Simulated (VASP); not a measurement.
Ga2B:

```
Ga B
1.0
     4.51620    0.00000    0.00000
    -2.25810    3.91114    0.00000
     0.00000    0.00000    2.48045
Ga B
2 1
Cartesian
  0.0000 2.6074 1.2402
  2.2581 1.3037 1.2402
  0.0000 0.0000 1.2402
```

The cell was generated, and may not be a known phase.

- Program: VASP 6.6.1
- Task: relaxation of cell and atoms
- Functional: PBE
- Potentials or basis: VASP PAW PBE potentials, release 64 (Ga_d, B)
- Cutoff: 500 eV
- k mesh: 6 × 6 × 8
- Occupations: gaussian, width 0.1 eV
- Spin: no spin polarisation

At the start: pressure 1.2 GPa; volume 14.60 Å³/atom.

Question: Where does the relaxation end?

Answer: Over 3 steps the energy falls by 13.8 meV/atom and the volume is 14.84 Å³/atom (+1.6 %); space group P6/mmm (No. 191, to 0.1 Å) before and after.

Step by step:
```tsv
step	energy change (eV)	largest force (eV/Å)	pressure (GPa)	volume (Å³)
1	0.0000	0.0000	1.17	43.81
2	-0.0412	0.0000	-0.31	44.47
3	-0.0414	0.0000	-0.38	44.52
```

Final structure:
```cif
data_structure
_symmetry_space_group_name_H-M 'P 1'
_symmetry_Int_Tables_number 1
_cell_length_a 4.4729
_cell_length_b 4.4729
_cell_length_c 2.5694
_cell_angle_alpha 90.000
_cell_angle_beta 90.000
_cell_angle_gamma 120.000
_cell_volume 44.52
loop_
_atom_site_label
_atom_site_type_symbol
_atom_site_fract_x
_atom_site_fract_y
_atom_site_fract_z
_atom_site_occupancy
Ga1 Ga 0.33333 0.66667 0.50000 1
Ga2 Ga 0.66667 0.33333 0.50000 1
B1 B 0.00000 0.00000 0.50000 1
```

Timing: the PBE cell relaxation behind this (3 atoms in its input) needed 49 s of wall time on one MPI rank of Intel Xeon 8481C. Launch command: `mpirun -np 1 vasp_std > vasp.out`. The host was shared, so the time is rough.
